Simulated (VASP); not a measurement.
A run of VASP 6.6.1 is set up as follows.

File POSCAR:

```
Mn
1.0
    0.0000000000      1.7020304459      1.7020304459
    1.7020304459      0.0000000000      1.7020304459
    1.7020304459      1.7020304459      0.0000000000
Mn
1
Direct
    0.0000000000      0.0000000000      0.0000000000
```

INCAR.step1

```
SYSTEM = Mn
PREC = Accurate
ENCUT = 520
EDIFF = 1E-5
ISMEAR = -1
SIGMA = 0.1
LREAL = .FALSE.
LASPH = .TRUE.
NELM = 80
ALGO = Normal
ISIF = 2
LWAVE = .TRUE.
LCHARG = .FALSE.
NBANDS = 12
GGA = PE
```

Contents of INCAR.step2:

```
SYSTEM = Mn
PREC = Accurate
ENCUT = 520
EDIFF = 1E-6
ISMEAR = -1
SIGMA = 0.1
LREAL = .FALSE.
LASPH = .TRUE.
NELM = 80
ALGO = Normal
ISIF = 2
LWAVE = .FALSE.
LCHARG = .FALSE.
GGA = PE
LHFCALC = .TRUE.
HFSCREEN = 0.2079
PRECFOCK = Normal
NBANDS = 12
ISTART = 1
```

KPOINTS

```
regular mesh
0
G
  6 6 6
  0 0 0
```

Potentials or basis: VASP PAW PBE potentials, release 64 (Mn_pv).

Run with:

```bash
$ cat potpaw_PBE.64/Mn_pv/POTCAR > POTCAR
$ cp INCAR.step1 INCAR
$ mpirun -np 1 vasp_std > vasp.out
$ cp INCAR.step2 INCAR
$ mpirun -np 1 vasp_std > vasp.out
```

Problem. Predict the pressure.

Solution. 12.6 GPa.

Caveat: the k points lie up to 0.53 Å⁻¹ apart; the PAW data sets were made with another functional, which shifts forces and pressure a little; the run has no spin polarisation. Spin polarisation is off, so any magnetic state and its effect on volume and gap are missing.

Timing: the HSE06 single point behind this took 9.1 min (wall time) on one MPI rank of AMD EPYC 7R43 (Zen 3). The host was shared with other jobs, which can slow a run.
